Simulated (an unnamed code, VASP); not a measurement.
**Y2SiF2 in VASP and in the unnamed code**

INCAR

```
  PREC = Accurate
  ENCUT = 520
  EDIFF = 1E-7
  ISMEAR = 0
  SIGMA = 0.1
  LREAL = F
  LASPH = T
  NELM = 150
  ALGO = Normal
  ISIF = 2
  LWAVE = F
  LCHARG = F
  ISPIN = 2
  MAGMOM = 0 0 0 1 1
  LORBIT = 11
  LMAXMIX = 4
  GGA = PE
  NBANDS = 32
```

KPOINTS

```
regular mesh
0
Gamma
  6 6 4
```

POSCAR

```
Y2SiF2
1.0
    4.0867415300      0.0000000000      0.0000000000
   -2.0433707700      3.5392219800      0.0000000000
    0.0000000000      0.0000000000      6.9651897600
Y Si F
2 1 2
Direct
    0.3333333300      0.6666666700      0.6761061100
    0.6666666700      0.3333333300      0.3238938900
    0.0000000000      0.0000000000      0.5000000000
    0.3333333300      0.6666666700      0.0151338800
    0.6666666700      0.3333333300      0.9848661200
```

Input for the unnamed code:

```yaml
crystal:
  lattice:
    - [4.08674153, 0.0, 0.0]
    - [-2.04337077, 3.53922198, 0.0]
    - [0.0, 0.0, 6.96518976]
  atoms:
    - { symbol: "Y", position: [0.33333333, 0.66666667, 0.67610611] }
    - { symbol: "Y", position: [0.66666667, 0.33333333, 0.32389389] }
    - { symbol: Si, position: [0.0, 0.0, 0.5] }
    - { symbol: F, position: [0.33333333, 0.66666667, 0.01513388], spin: 1.0 }
    - { symbol: F, position: [0.66666667, 0.33333333, 0.98486612], spin: 1.0 }
basis:
  ecutwfc: 420
kpoints:
  mp_grid: { grid: [6, 6, 4] }
hamiltonian:
  xc: pbe
scf:
  occupations: { method: gaussian, width: 0.1 }
  lower_state_search: "off"
output:
  forces: true
  stress: true
  eigenvalues: true
  populations: true
magnetization:
  spin_polarized: true
```

Alike in both runs: task single point; functional PBE; k mesh 6 × 6 × 4; occupations gaussian, width 0.1 eV; collinear spin.

|  | VASP | unnamed code |
| --- | --- | --- |
| version | VASP 6.6.1 | unnamed code |
| potentials or method | VASP PAW PBE potentials, release 64 (Y_sv, Si, F) | scalar-relativistic, plane waves, PAW |
| plane-wave cutoff (eV) | 520 | 420 |
| valence electrons in the cell | 40 | 40 |

The unnamed code gave:

| Quantity | Value |
| --- | --- |
| gap on the k mesh at the Fermi level (eV) | none |
| pressure (GPa) | 10.6 |
| traceless stress, the component that is largest in VASP (GPa) | -18.48 |
| rms of the force components (eV/Å) | 2.702 |
| net moment per atom (μB) | 0.00 |

**Question.** Estimate VASP's values.

**Answer.** gap on the k mesh at the Fermi level (eV): none; pressure (GPa): 10.4; traceless stress, the component that is largest in VASP (GPa): -18.41; rms of the force components (eV/Å): 2.692; net moment per atom (μB): 0.00.

Atom by atom the forces differ by 0.011 eV/Å (rms over components). A gap of «none» marks a metal or a gap that the smearing closes. The unnamed code's warnings: seeded moment not kept.

How long it took:

- unnamed code: 29 s of wall time on 1 thread of an Arm Neoverse N1, started by `dft run input.yaml --threads 1 --pin off --max-ram 2560MiB --backend cpu --events-out ev --progress --plain --runs-dir out`.

Each time is that of a single run on a shared host, so it is rough. A run may also have computed things that aren't shown. The unnamed code was a development build.
